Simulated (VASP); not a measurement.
# Ca in VASP: single point with PBE

Aim: the single point of Ca with PBE.

Program: VASP 6.6.1. These are calculated values, not measurements. Logs are shortened: lines on timing, memory, paths and dates and some standing lists are left out, and cuts for length are marked.

### Step 1. The cell of the first run

The cell holds a slab with vacuum, 11 atoms: a = 5.526 Å, b = 3.907 Å, c = 39.537 Å, α = 90.00°, β = 90.00°, γ = 90.00°.

### Step 2. Single point, PBE

INCAR reads:

```
SYSTEM = Ca
PREC     = Accurate       ! precision mode
ENCUT    = 520            ! plane-wave cutoff, eV
EDIFF    = 1E-6           ! SCF threshold, eV
ISMEAR   = 1              ! smearing method
SIGMA    = 0.1            ! smearing width, eV
LREAL    = .False.        ! projectors in reciprocal space
LASPH    = .True.         ! aspherical terms in the spheres
NELM     = 60             ! most SCF steps
ALGO     = Normal         ! electronic algorithm
ISIF     = 2              ! what is computed and relaxed
LWAVE    = .False.        ! write WAVECAR
LCHARG   = .False.        ! write CHGCAR
LDIPOL   = .True.       
IDIPOL   = 3            
DIPOL    = 0.5 0.5 0.500
GGA      = PE             ! functional
NBANDS   = 66             ! bands
KPAR     = 8
```

KPOINTS reads:

```
regular mesh
0
Gamma
  8 11 1
  0 0 0
```

POSCAR reads:

```
Ca
1.0
    5.5259728250      0.0000000000      0.0000000000
    0.0000000000      3.9074528570      0.0000000000
    0.0000000000      0.0000000000     39.5372642860
Ca
11
Direct
    0.0000000000      0.0000000000      0.2554393819
    0.5000000000      0.5000000000      0.3037115724
    0.0000000000      0.0000000000      0.3519496886
    0.5000000000      0.5000000000      0.4015380826
    0.0000000000      0.0000000000      0.4507441669
    0.5000000000      0.5000000000      0.4999999974
    0.0000000000      0.0000000000      0.5492558285
    0.5000000000      0.5000000000      0.5984619253
    0.0000000000      0.0000000000      0.6480503284
    0.5000000000      0.5000000000      0.6962884252
    0.0000000000      0.0000000000      0.7445606027
```

Potentials or basis: VASP PAW PBE potentials, release 64 (Ca_sv).

Launch:

```sh
> cat potpaw_PBE.64/Ca_sv/POTCAR > POTCAR
> mpirun -np 8 vasp_std > vasp.out
```

OUTCAR:

```text
SYSTEM = Ca
   PREC = Accurate
   ENCUT = 520
   EDIFF = 1E-6
   ISMEAR = 1
   LREAL = .False.
   LASPH = .True.
   NELM = 60
   ISIF = 2
   GGA = PE

 ion  position               nearest neighbor table
   1  0.000  0.000  0.255-
   2  0.500  0.500  0.304-
   3  0.000  0.000  0.352-
   4  0.500  0.500  0.402-
   5  0.000  0.000  0.451-
   6  0.500  0.500  0.500-
   7  0.000  0.000  0.549-
   8  0.500  0.500  0.598-
   9  0.000  0.000  0.648-
  10  0.500  0.500  0.696-
  11  0.000  0.000  0.745-

  LATTYP: Found a simple orthorhombic cell.
 ALAT       =     3.9074528570
 B/A-ratio  =     1.4142135624
 C/A-ratio  =    10.1184238769

  Lattice vectors:

 A1 = (   0.0000000000,  -3.9074528570,   0.0000000000)
 A2 = (   5.5259728250,   0.0000000000,   0.0000000000)
 A3 = (   0.0000000000,   0.0000000000,  39.5372642860)

Analysis of symmetry for initial positions (statically):
=====================================================================
 Subroutine PRICEL returns:
 Original cell was already a primitive cell.

 Routine SETGRP: Setting up the symmetry group for a
 simple orthorhombic supercell.

 Subroutine GETGRP returns: Found  8 space group operations
 (whereof  8 operations were pure point group operations)
 out of a pool of  8 trial point group operations.

The static configuration has the point symmetry D_2h.

Analysis of symmetry for dynamics (positions and initial velocities):
=====================================================================
 Subroutine PRICEL returns:
 Original cell was already a primitive cell.

 Routine SETGRP: Setting up the symmetry group for a
 simple orthorhombic supercell.

 Subroutine GETGRP returns: Found  8 space group operations
 (whereof  8 operations were pure point group operations)
 out of a pool of  8 trial point group operations.

The dynamic configuration has the point symmetry D_2h.

 Subroutine INISYM returns: Found  8 space group operations
 (whereof  8 operations are pure point group operations),
 and found     1 'primitive' translations

[... 121 lines left out ...]
   TEBEG  =    0.0;   TEEND  =   0.0 temperature during run
   PSTRESS=    0.0 pullay stress
   NELECT =     110.0000    total number of electrons
   NUPDOWN=      -1.0000    fix difference up-down
   EMIN   =  10.00;   EMAX   =-10.00  energy-range for DOS
   EFERMI =   0.00;   METHOD = LEGACY
   ISMEAR =     1;   SIGMA  =   0.10  broadening in eV -4-tet -1-fermi 0-gaus
   EFERMI_NEDOS =   21; number of points for ismear=-14 and -15
   IALGO  =     38    algorithm
   IMIX   =      4    mixing-type and parameters
     AMIX     =   0.40;   BMIX     =  1.00
     AMIX_MAG =   1.60;   BMIX_MAG =  1.00
  volume/ion in A,a.u.               =      77.61       523.74
  Fermi-wavevector in a.u.,A,eV,Ry     =   0.826868  1.562553  9.302442  0.683710
  Thomas-Fermi vector in A             =   1.938974
   LORBIT       =      0    0 simple, 1 ext, 2 COOP (PROOUT), +10 PAW based schemes
   GGA     = PE    functional components
   LHFCALC =     F    Hartree Fock is set to
   AEXX    =    0.0000 exact exchange contribution
   IVDW    =     0    specifies the selected vdW correction
   LEPSILON=     F    determine dielectric tensor
   LRPA    =     F    only Hartree local field effects (RPA)
 non-spin polarized calculation
 Methfessel and Paxton  Order N= 1 SIGMA  =   0.10
  energy-cutoff  :      520.00
  volume of cell :      853.71
 maximum number of plane-waves:     23076
 NGX is ok and might be reduce to    42

 number of electron     110.0000000 magnetization

 dipolmoment           0.000000      0.000000      0.000000 electrons x Angstroem

 Free energy of the ion-electron system (eV)
  ---------------------------------------------------
  ext. energy  EPLUGINS =         0.00000000
  ---------------------------------------------------
  free energy    TOTEN  =       -19.77096831 eV

  energy without entropy =      -19.77252763  energy(sigma->0) =      -19.77148808

 E-fermi :  -0.1492     XC(G=0):  -4.6878

 val. band max:       -0.1598349214   @ k =   0.0000   0.0000   0.0000
 cond. band min:      -0.1288411321   @ k =   0.5000   0.4545   0.0000
 fundamental gap:      0.0309937893
 Fermi energy:        -0.1492314364

 k-point     1 :       0.0000    0.0000    0.0000
  band No.  band energies     occupation
      1     -42.9041      2.00000
      2     -42.9041      2.00000
      3     -42.1765      2.00000
      4     -42.1764      2.00000
      5     -42.1653      2.00000
      6     -42.1602      2.00000
[... 1645 lines left out ...]
     65       0.5815     -0.00000
     66       0.5832     -0.00000

 [... further k-points ...]

------------------------ aborting loop because EDIFF is reached ----------------------------------------

 vacuum level on the upper side and lower side of the slab       (xc-potential included)        -0.153        -0.153

  FORCE on cell =-STRESS in cart. coord.  units (eV):
  Direction    XX          YY          ZZ          XY          YZ          ZX
  --------------------------------------------------------------------------------------
  -------------------------------------------------------------------------------------
  Total       -1.4369801      0.6246875     -0.0176068      0.0000000      0.0000000      0.0000000
  in kB       -2.6968216      1.1723689     -0.0330433      0.0000000      0.0000000      0.0000000
  external PRESSURE =      -0.5191653 kB  Pullay stress =       0.0000000 kB

 VOLUME and BASIS-vectors are now :
 -----------------------------------------------------------------------------
  energy-cutoff  :      520.00
  volume of cell :      853.71
      direct lattice vectors                 reciprocal lattice vectors
     5.525972825  0.000000000  0.000000000     0.180963612  0.000000000  0.000000000
     0.000000000  3.907452857  0.000000000     0.000000000  0.255921194  0.000000000
     0.000000000  0.000000000 39.537264286     0.000000000  0.000000000  0.025292595

 POSITION                                       TOTAL-FORCE (eV/Angst)
 -----------------------------------------------------------------------------------
      0.00000      0.00000     10.09937         0.000000     -0.000000     -0.003182
      2.76299      1.95373     12.00792         0.000000     -0.000000     -0.000148
      0.00000      0.00000     13.91513        -0.000000     -0.000000     -0.000694
      2.76299      1.95373     15.87572         0.000000     -0.000000      0.001930
      0.00000      0.00000     17.82119        -0.000000     -0.000000     -0.000128
      2.76299      1.95373     19.76863         0.000000     -0.000000      0.000000
      0.00000      0.00000     21.71607        -0.000000     -0.000000      0.000128
      2.76299      1.95373     23.66155         0.000000      0.000000     -0.001930
      0.00000      0.00000     25.62214         0.000000     -0.000000      0.000694
      2.76299      1.95373     27.52934         0.000000     -0.000000      0.000148
      0.00000      0.00000     29.43789         0.000000     -0.000000      0.003182
 -----------------------------------------------------------------------------------
    total drift:                                0.000000     -0.000000     -0.000013

  FREE ENERGIE OF THE ION-ELECTRON SYSTEM (eV)
  ---------------------------------------------------
  free  energy   TOTEN  =       -19.7709683086 eV

  energy  without entropy=      -19.7725276337  energy(sigma->0) =      -19.77148808

 vacuum level on the upper side and lower side of the slab         2.499         2.499
```

stdout:

```text
POSCAR found type information on POSCAR Ca
 POSCAR found :  1 types and      11 ions
 scaLAPACK will be used
 -----------------------------------------------------------------------------
|                                                                             |
|           W    W    AA    RRRRR   N    N  II  N    N   GGGG   !!!           |
|           W    W   A  A   R    R  NN   N  II  NN   N  G    G  !!!           |
|           W    W  A    A  R    R  N N  N  II  N N  N  G       !!!           |
|           W WW W  AAAAAA  RRRRR   N  N N  II  N  N N  G  GGG   !            |
|           WW  WW  A    A  R   R   N   NN  II  N   NN  G    G                |
|           W    W  A    A  R    R  N    N  II  N    N   GGGG   !!!           |
|                                                                             |
|     For optimal performance we recommend to set                             |
|     This setting can greatly improve the performance of VASP for DFT.       |
|     The default, NCORE=1 might be grossly inefficient on modern             |
|     multi-core architectures or massively parallel machines. Do your        |
|     Unfortunately you need to use the default for GW and RPA                |
|     calculations (for HF NCORE is supported but not extensively tested      |
|     yet).                                                                   |
|                                                                             |
 -----------------------------------------------------------------------------

 LDA part: xc-table for (Slater+PW92), standard interpolation
 POSCAR, INCAR and KPOINTS ok, starting setup
 FFT: planning ... GRIDC
 FFT: planning ... GRID_SOFT
 FFT: planning ... GRID
 WAVECAR not read
 entering main loop
```

Wall time 21 min (8 MPI ranks of Intel Xeon Platinum 8259CL at 2.50GHz (Skylake/Cascade Lake), shared host); peak memory 1.5 GiB.

Results:

* Free energy: -19.7710 eV
* Largest force: 0.003 eV/Å
* Band gap on the k mesh: zero (bands 55 and 56 overlap by 0.28 eV)

Forces on the atoms (eV/Å):
```
Ca   0.000  0.000 -0.003
Ca   0.000  0.000  0.000
Ca   0.000  0.000 -0.001
Ca   0.000  0.000  0.002
Ca   0.000  0.000  0.000
Ca   0.000  0.000  0.000
Ca   0.000  0.000  0.000
Ca   0.000  0.000 -0.002
Ca   0.000  0.000  0.001
Ca   0.000  0.000  0.000
Ca   0.000  0.000  0.003
```

Levels at points of the mesh, in eV from the Fermi level:
```csv
k point,band 52,band 53,band 54,band 55,band 56,band 57,band 58,band 59
"(0.00, 0.00, 0.00)",-0.41,-0.37,-0.24,-0.01,0.17,0.34,0.54,0.56
"(0.50, 0.00, 0.00)",-1.66,-1.36,-1.23,-1.05,-0.13,0.07,0.08,0.38
```

The gap in the log of VASP goes by the Fermi energy; the results here count the filled bands.